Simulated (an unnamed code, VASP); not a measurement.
## Two plane-wave programs on Ca

```
Ca
1.0
     0.00000    2.77430    2.77430
     2.77430    0.00000    2.77430
     2.77430    2.77430    0.00000
Ca
1
Direct
  0.00000 0.00000 0.00000
```

Alike in both runs: task single point; functional LDA; k mesh 17 × 17 × 17; occupations fermi-dirac, width 0.1 eV; no spin polarisation.

|  | VASP | unnamed code |
| --- | --- | --- |
| version | VASP 6.6.1 | unnamed code |
| potentials or method | VASP PAW LDA potentials, release 64 (Ca_sv), cutoff 520 eV | plane waves (420 eV) with PAW, scalar-relativistic |
| valence electrons in the cell | 10 | 10 |

|  | VASP | unnamed code | unnamed code less VASP |
| --- | --- | --- | --- |
| pressure (GPa) | -1.8 | -1.8 | 0.00 |

LDA's correlation is that of Perdew and Zunger in VASP and of Perdew and Wang (1992) in the unnamed code.
